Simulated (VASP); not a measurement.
# BMoPS2 (an interface model) in VASP: relaxation of the atoms with PBEsol+D4

Aim: the relaxation of the atoms of BMoPS2 (an interface model) with PBEsol+D4.

Program: VASP 6.6.1. These are calculated values, not measurements. Logs are shortened: lines on timing, memory, paths and dates and some standing lists are left out, and cuts for length are marked.

## 1. The cell of the first run

The cell holds layers of an interface, 5 atoms: a = 3.160 Å, b = 3.160 Å, c = 21.320 Å, α = 90.00°, β = 90.00°, γ = 120.00°.

## 2. Relaxation of the atoms, PBEsol+D4

Contents of INCAR:

```
SYSTEM = BMoPS2
PREC = Accurate ; ENCUT = 450
EDIFF = 1E-7 ; ISMEAR = 0
SIGMA = 0.04 ; LREAL = .FALSE.
LASPH = .TRUE. ; NELM = 120
ALGO = Normal ; ISIF = 2
LWAVE = .FALSE. ; LCHARG = .FALSE.
LDIPOL = .TRUE. ; IDIPOL = 3
DIPOL = 0.5 0.5 0.514 ; GGA = PS
IVDW = 13 ; IBRION = 2
NSW = 90 ; EDIFFG = -0.006
GGA_COMPAT = .FALSE. ; NELMIN = 4
NELMDL = -8
```

Contents of KPOINTS:

```
Automatic mesh
0
G
  12 12 1
  0 0 0
```

Contents of POSCAR:

```
BMoPS2
1.0
    3.1603592383      0.0000000000      0.0000000000
   -1.5801796191      2.7369513555      0.0000000000
    0.0000000000      0.0000000000     21.3200000000
S Mo B P
2 1 1 1
Selective dynamics
Direct
    0.6666670000      0.3333330000      0.3517823640  F F T
    0.6666670000      0.3333330000      0.4981238274  T T T
    0.3333330000      0.6666670000      0.4249530957  T T T
    0.3333330000      0.6666670000      0.6482176360  F F T
    0.6666670000      0.3333330000      0.6482176360  T T T
```

Potentials or basis: VASP PAW PBE potentials, release 64 (S, Mo_sv, B, P).

On the command line:

```
$ cat potpaw_PBE.64/S/POTCAR potpaw_PBE.64/Mo_sv/POTCAR potpaw_PBE.64/B/POTCAR potpaw_PBE.64/P/POTCAR > POTCAR
$ mpirun -np 1 vasp_std > vasp.out
```

OUTCAR:

```text
SYSTEM = BMoPS2
   PREC = Accurate
   ENCUT = 450
   EDIFF = 1E-7
   ISMEAR = 0
   LREAL = .FALSE.
   LASPH = .TRUE.
   NELM = 120
   ISIF = 2
   GGA = PS
   IVDW = 13
   IBRION = 2
   NSW = 90
   EDIFFG = -0.006
   NELMIN = 4
   NELMDL = -8

 ion  position               nearest neighbor table
   1  0.667  0.333  0.352-   3 2.40   3 2.40   3 2.40
   2  0.667  0.333  0.498-   3 2.40   3 2.40   3 2.40
   3  0.333  0.667  0.425-   1 2.40   2 2.40   1 2.40   2 2.40   1 2.40   2 2.40
   4  0.333  0.667  0.648-   5 1.82   5 1.82   5 1.82
   5  0.667  0.333  0.648-   4 1.82   4 1.82   4 1.82

  LATTYP: Found a hexagonal cell.
 ALAT       =     3.1603592383
 C/A-ratio  =     6.7460685297

  Lattice vectors:

 A1 = (   3.1603592383,   0.0000000000,   0.0000000000)
 A2 = (  -1.5801796191,   2.7369513555,   0.0000000000)
 A3 = (   0.0000000000,   0.0000000000,  21.3200000000)

Analysis of symmetry for initial positions (statically):
=====================================================================
 Subroutine PRICEL returns:
 Original cell was already a primitive cell.

 Routine SETGRP: Setting up the symmetry group for a
 hexagonal supercell.

 Subroutine GETGRP returns: Found  6 space group operations
 (whereof  6 operations were pure point group operations)
 out of a pool of 24 trial point group operations.

The static configuration has the point symmetry C_3v.

Analysis of symmetry for dynamics (positions and initial velocities):
=====================================================================
 Subroutine PRICEL returns:
 Original cell was already a primitive cell.

 Routine SETGRP: Setting up the symmetry group for a
 hexagonal supercell.

 Subroutine GETGRP returns: Found  6 space group operations
 (whereof  6 operations were pure point group operations)
 out of a pool of 24 trial point group operations.

The dynamic configuration has the point symmetry C_3v.

Analysis of constrained symmetry for selective dynamics:
=====================================================================
 Subroutine PRICEL returns:
 Original cell was already a primitive cell.

 Routine SETGRP: Setting up the symmetry group for a
 hexagonal supercell.

 Subroutine GETGRP returns: Found  6 space group operations
 (whereof  6 operations were pure point group operations)
 out of a pool of 24 trial point group operations.

The constrained configuration has the point symmetry C_3v.

 Subroutine INISYM returns: Found  6 space group operations
 (whereof  6 operations are pure point group operations),
 and found     1 'primitive' translations

----------------------------------------------------------------------------------------

                                     Primitive cell

  volume of cell :     184.4127

  direct lattice vectors                    reciprocal lattice vectors
     3.160359238  0.000000000  0.000000000     0.316419725  0.182685015  0.000000000
    -1.580179619  2.736951356  0.000000000     0.000000000  0.365370030  0.000000000
     0.000000000  0.000000000 21.320000000     0.000000000  0.000000000  0.046904315

  length of vectors
     3.160359238  3.160359212 21.320000000     0.365370027  0.365370030  0.046904315

  position of ions in fractional coordinates (direct lattice)
     0.666667000  0.333333000  0.351782364
     0.666667000  0.333333000  0.498123827
     0.333333000  0.666667000  0.424953096
     0.333333000  0.666667000  0.648217636
     0.666667000  0.333333000  0.648217636

  ion indices of the primitive-cell ions
   primitive index   ion index
                 1           1
                 2           2
                 3           3
                 4           4
                 5           5

----------------------------------------------------------------------------------------

 KPOINTS: Automatic mesh

Automatic generation of k-mesh.
 Grid dimensions read from file:
 generate k-points for:   12   12    1

 Generating k-lattice:

  Cartesian coordinates                     Fractional coordinates (reciprocal lattice)
     0.026368310  0.015223751  0.000000000     0.083333333  0.000000000  0.000000000
     0.000000000  0.030447503  0.000000000     0.000000000  0.083333333  0.000000000
     0.000000000  0.000000000  0.046904315     0.000000000  0.000000000  1.000000000

  Length of vectors
     0.030447502  0.030447503  0.046904315

  Shift w.r.t. Gamma in fractional coordinates (k-lattice)
     0.000000000  0.000000000  0.000000000

 Subroutine IBZKPT returns following result:
 ===========================================

 Found     19 irreducible k-points:

 Following reciprocal coordinates:
            Coordinates               Weight
  0.000000  0.000000  0.000000      1.000000
  0.083333 -0.000000  0.000000      6.000000
  0.166667 -0.000000  0.000000      6.000000
  0.250000 -0.000000  0.000000      6.000000
  0.333333 -0.000000  0.000000      6.000000
  0.416667  0.000000  0.000000      6.000000
[... 11 lines left out ...]
  0.333333  0.250000  0.000000     12.000000
  0.333333  0.333333  0.000000      2.000000
   k-points           NKPTS =     19   k-points in BZ     NKDIM =     19   number of bands    NBANDS=     21
   number of dos      NEDOS =    301   number of ions     NIONS =      5
   total plane-waves  NPLWV =  86400
   dimension x,y,z NGX =    24 NGY =   24 NGZ =  150
   dimension x,y,z NGXF=    48 NGYF=   48 NGZF=  300
   ions per type =               2   1   1   1
   NGX,Y,Z   is equivalent  to a cutoff of  12.62, 12.62, 11.70 a.u.
   NGXF,Y,Z  is equivalent  to a cutoff of  25.25, 25.25, 23.39 a.u.
 SYSTEM =  BMoPS2
   PREC   = accura    normal or accurate (medium, high low for compatibility)
   ISTART =      0    job   : 0-new  1-cont  2-samecut
   ICHARG =      2    charge: 1-file 2-atom 10-const
   ISPIN  =      1    spin polarized calculation?
   LNONCOLLINEAR =      F non collinear calculations
   LSORBIT =      F    spin-orbit coupling
   LASPH  =      T    aspherical Exc in radial PAW
   ENCUT  =  450.0 eV  33.07 Ry    5.75 a.u.   5.47  5.47 36.88*2*pi/ulx,y,z
   NELM   =    120;   NELMIN=  4; NELMDL= -8     # of ELM steps
   EDIFF  = 0.1E-06   stopping-criterion for ELM
   LREAL  =      F    real-space projection
   EDIFFG = -.6E-02   stopping-criterion for IOM
   NSW    =     90    number of steps for IOM
   IBRION =      2    ionic relax: 0-MD 1-quasi-New 2-CG
   NFREE  =      1    steps in history (QN), initial steepest desc. (CG)
   ISIF   =      2    stress and relaxation
   ISYM   =      2    0-nonsym 1-usesym 2-fastsym
   POTIM  = 0.5000    time-step for ionic-motion
   TEBEG  =    0.0;   TEEND  =   0.0 temperature during run
   PSTRESS=    0.0 pullay stress
   NELECT =      34.0000    total number of electrons
   NUPDOWN=      -1.0000    fix difference up-down
   EMIN   =  10.00;   EMAX   =-10.00  energy-range for DOS
   EFERMI =   0.00;   METHOD = LEGACY
   ISMEAR =     0;   SIGMA  =   0.04  broadening in eV -4-tet -1-fermi 0-gaus
   EFERMI_NEDOS =   21; number of points for ismear=-14 and -15
   IALGO  =     38    algorithm
   IMIX   =      4    mixing-type and parameters
     AMIX     =   0.40;   BMIX     =  1.00
     AMIX_MAG =   1.60;   BMIX_MAG =  1.00
  volume/ion in A,a.u.               =      36.88       248.90
  Fermi-wavevector in a.u.,A,eV,Ry     =   0.931760  1.760772 11.812270  0.868177
  Thomas-Fermi vector in A             =   2.058287
   LORBIT       =      0    0 simple, 1 ext, 2 COOP (PROOUT), +10 PAW based schemes
   GGA     = PS    functional components
   LHFCALC =     F    Hartree Fock is set to
   AEXX    =    0.0000 exact exchange contribution
   IVDW    =    13    specifies the selected vdW correction
   LEPSILON=     F    determine dielectric tensor
   LRPA    =     F    only Hartree local field effects (RPA)
 conjugate gradient relaxation of ions
 non-spin polarized calculation
 Gauss-broadening in eV      SIGMA  =   0.04
  energy-cutoff  :      450.00
  volume of cell :      184.41
 maximum number of plane-waves:      4081
 NGX is ok and might be reduce to    24
   NGX = 11   NGY = 11   NGZ = 73

--------------------------------------- Ionic step        1  -------------------------------------------

 number of electron      33.9999992 magnetization

 Free energy of the ion-electron system (eV)
  ---------------------------------------------------
  ext. energy  EPLUGINS =         0.00000000
  ---------------------------------------------------
  free energy    TOTEN  =       -36.08901170 eV

  energy without entropy =      -36.08901170  energy(sigma->0) =      -36.08901170

------------------------ aborting loop because EDIFF is reached ----------------------------------------

  DFT-D4 for vdW energy calculation

  Edisp (eV):   -0.84356
[... 114 lines left out ...]
  FREE ENERGIE OF THE ION-ELECTRON SYSTEM (eV)
  ---------------------------------------------------
  free  energy   TOTEN  =       -36.9369466010 eV

  energy  without entropy=      -36.9369466010  energy(sigma->0) =      -36.93694660

 dipolmoment           0.000000      0.000000      0.001793 electrons x Angstroem

 vacuum level on the upper side and lower side of the slab       (xc-potential included)        -0.059         0.032

[... ionic steps 4 to 21 ...]

--------------------------------------- Ionic step       22  -------------------------------------------

 number of electron      33.9999999 magnetization

------------------------ aborting loop because EDIFF is reached ----------------------------------------
[... 81 lines left out ...]
--------------------------------------- Ionic step       24  -------------------------------------------

 number of electron      33.9999999 magnetization

 dipolmoment           0.000000      0.000000     -0.004829 electrons x Angstroem

 Free energy of the ion-electron system (eV)
  ---------------------------------------------------
  ext. energy  EPLUGINS =         0.00000000
  ---------------------------------------------------
  free energy    TOTEN  =       -36.12202307 eV

  energy without entropy =      -36.12202307  energy(sigma->0) =      -36.12202307

 E-fermi :   0.2707     XC(G=0):  -5.2153

 val. band max:        0.0716222571   @ k =   0.3333   0.3333   0.0000
 cond. band min:       0.8288646550   @ k =   0.3333   0.3333   0.0000
 fundamental gap:      0.7572423980
 Fermi energy:         0.2707369278

 k-point     1 :       0.0000    0.0000    0.0000
  band No.  band energies     occupation
      1     -61.3919      2.00000
      2     -35.5949      2.00000
      3     -35.3538      2.00000
      4     -35.3538      2.00000
      5     -14.8823      2.00000
      6     -13.9265      2.00000
[... 445 lines left out ...]
     20       2.3714      0.00000
     21       3.0359      0.00000

------------------------ aborting loop because EDIFF is reached ----------------------------------------

 vacuum level on the upper side and lower side of the slab       (xc-potential included)        -0.088        -0.002

  DFT-D4 for vdW energy calculation

  Edisp (eV):   -0.82511

  FORCE on cell =-STRESS in cart. coord.  units (eV):
  Direction    XX          YY          ZZ          XY          YZ          ZX
  --------------------------------------------------------------------------------------
  -------------------------------------------------------------------------------------
  Total      -0.00169    -0.00169    -0.06813    -0.00000     0.00000     0.00000
  in kB      -0.01472    -0.01472    -0.59190    -0.00000     0.00000     0.00000
  external pressure =       -0.21 kB  Pullay stress =        0.00 kB
[... 20 lines left out ...]
  FREE ENERGIE OF THE ION-ELECTRON SYSTEM (eV)
  ---------------------------------------------------
  free  energy   TOTEN  =       -36.9471350117 eV

  energy  without entropy=      -36.9471350117  energy(sigma->0) =      -36.94713501

 reached required accuracy - stopping structural energy minimisation

 vacuum level on the upper side and lower side of the slab         5.154         5.252
```

It took 19 min on 1 thread of AMD EPYC 7R43 (Zen 3), shared host; peak memory 0.31 GiB.

What came out:

```
Free energy                : -36.9471 eV
Energy gained by relaxing  : 2.9 meV/atom
Ionic steps                : 24
Band gap on the k mesh     : 0.76 eV
Dispersion energy per atom : -0.165 eV
```

The path:
| step | energy change (eV) | largest force on free atoms (eV/Å) | pressure (GPa) |
| --- | --- | --- | --- |
| 1 | 0.0000 | 0.3219 | -0.23 |
| 2 | -0.0043 | 0.0768 | 0.14 |
| 3 | -0.0044 | 0.0750 | 0.20 |
| 4 | -0.0050 | 0.0828 | 0.20 |
| 5 | -0.0056 | 0.1883 | 0.19 |
| 6 | -0.0057 | 0.1856 | 0.19 |
| 7 | -0.0062 | 0.1772 | 0.19 |
| 8 | -0.0070 | 0.1606 | 0.17 |
| 9 | -0.0084 | 0.1278 | 0.14 |
| 10 | -0.0105 | 0.0812 | 0.09 |
| 11 | -0.0115 | 0.1183 | -0.02 |
| 12 | -0.0116 | 0.1097 | 0.00 |
| 13 | -0.0122 | 0.0996 | 0.01 |
| 14 | -0.0134 | 0.0703 | 0.02 |
| 15 | -0.0136 | 0.2256 | 0.05 |
| 16 | -0.0138 | 0.1611 | 0.04 |
| 17 | -0.0143 | 0.0939 | 0.03 |
| 18 | -0.0145 | 0.0354 | 0.02 |
| 19 | -0.0145 | 0.0245 | 0.01 |
| 20 | -0.0145 | 0.0152 | 0.00 |
| 21 | -0.0146 | 0.0069 | -0.03 |
| 22 | -0.0146 | 0.0069 | -0.02 |
| 23 | -0.0146 | 0.0063 | -0.02 |
| 24 | -0.0146 | 0.0042 | -0.02 |

Final structure:
```cif
data_structure
_symmetry_space_group_name_H-M 'P 1'
_symmetry_Int_Tables_number 1
_cell_length_a 3.1604
_cell_length_b 3.1604
_cell_length_c 21.3200
_cell_angle_alpha 90.000
_cell_angle_beta 90.000
_cell_angle_gamma 120.000
_cell_volume 184.41
loop_
_atom_site_label
_atom_site_type_symbol
_atom_site_fract_x
_atom_site_fract_y
_atom_site_fract_z
_atom_site_occupancy
S1 S 0.66667 0.33333 0.34831 1
S2 S 0.66667 0.33333 0.49360 1
Mo1 Mo 0.33333 0.66667 0.42097 1
B1 B 0.33333 0.66667 0.65454 1
P1 P 0.66667 0.33333 0.65388 1
```

Caveat: the PAW data sets were made with another functional, which shifts forces and pressure a little.
